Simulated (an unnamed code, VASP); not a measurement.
# One calculation of ZnO, two programs

```
Zn O
1.0
     3.24931    0.00000    0.00000
    -1.62465    2.81398    0.00000
     0.00000    0.00000    5.20571
Zn O
2 2
Cartesian
  1.6247 0.9380 0.0000
  0.0000 1.8760 2.6029
  0.0000 1.8760 4.5759
  1.6247 0.9380 1.9730
```

Alike in both runs: task single point; functional PBE; k mesh 9 × 9 × 5; occupations gaussian, width 0.02 eV; no spin polarisation.

|  | VASP | unnamed code |
| --- | --- | --- |
| version | VASP 6.6.1 | unnamed code |
| potentials or method | VASP PAW PBE potentials, release 64 (Zn, O_h) | unnamed-code PAW |
| plane-wave cutoff (eV) | 1340 | 420 |
| valence electrons in the cell | 36 | 36 |

The unnamed code gave:

* gap on the k mesh at the Fermi level (eV): 0.80
* least direct gap on the mesh (eV): 0.80
* pressure (GPa): 4.9
* traceless stress, the component that is largest in VASP (GPa): 1.14
* rms of the force components (eV/Å): 0.040

**Question.** Estimate VASP's values.

**Answer.** gap on the k mesh at the Fermi level (eV): 0.79; least direct gap on the mesh (eV): 0.79; pressure (GPa): 5.8; traceless stress, the component that is largest in VASP (GPa): 1.16; rms of the force components (eV/Å): 0.042.

Atom by atom the forces differ by 0.002 eV/Å (rms over components). The functional is the same, so the differences come from potentials, cutoffs and numerics.

Noted on the unnamed code's run: odd divisions of the mesh miss points on the zone boundary, where band edges often lie, so the gap on the mesh can be too wide.

Cost of the runs:

|  | VASP | unnamed code |
| --- | --- | --- |
| wall time | not given | 4.3 s |
| run on | 1 core | 2 threads |
| processor | Intel Xeon 6975P-C (Granite Rapids) | Intel Xeon at 2.5 GHz (Skylake/Cascade Lake) |
| launch command | `mpirun -np 1 vasp_std > vasp.out` | `dft run input.yaml --threads 2 --pin off --max-ram 5632MiB --backend cpu --events-out ev --progress --plain --runs-dir out` |

Each time is that of a single run on a host shared with other jobs, which can slow it. A run may also have computed things that aren't shown. The unnamed code was a development build. These times show the scale of the cost.
